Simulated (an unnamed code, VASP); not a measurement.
Two plane-wave programs on Re

```
Re
1.0
     2.77586    0.00000    0.00000
     0.00000    4.48188    0.00000
     0.00000    0.00000   21.60930
Re
6
Direct
  0.75000 0.75000 0.37589
  0.25000 0.25000 0.40728
  0.25000 0.75000 0.48146
  0.75000 0.25000 0.51854
  0.75000 0.75000 0.59272
  0.25000 0.25000 0.62411
```

Alike in both runs: functional PBE; k mesh 15 × 9 × 1; occupations fermi-dirac, width 0.08 eV; no spin polarisation.

The unnamed code relaxed the structure, and its values are those at the end. VASP's run is a single point on that final structure, the one shown.

```csv
,VASP,unnamed code
version,VASP 6.6.1,unnamed code
potentials or method,"VASP PAW PBE potentials, release 64 (Re)","PAW with the unnamed code's default frozen-core files, scalar-relativistic"
plane-wave cutoff (eV),520,420
valence electrons in the cell,42,90
```

The unnamed code gave:

- rms of the force components (eV/Å): 0.003

Q: What did VASP give for the same quantities?

A: rms of the force components (eV/Å): 0.020.

VASP's potentials hold 42 valence electrons a cell and the unnamed code's 90, so a difference there can come from the potentials and not from the codes. The unnamed code's warnings: stress scf threshold loose.

Neither program's run includes spin-orbit coupling.

How long it took:

- unnamed code: 115 s of wall time on 2 threads of an Arm Neoverse V2, started by `dft run input.yaml --threads 2 --pin off --max-ram 4096MiB --backend cpu --events-out ev --progress --plain --runs-dir out`.

Each time is that of a single run on a shared host, so it is rough. The unnamed code's time covers its whole relaxation, of 5 steps. The unnamed code was a development build.
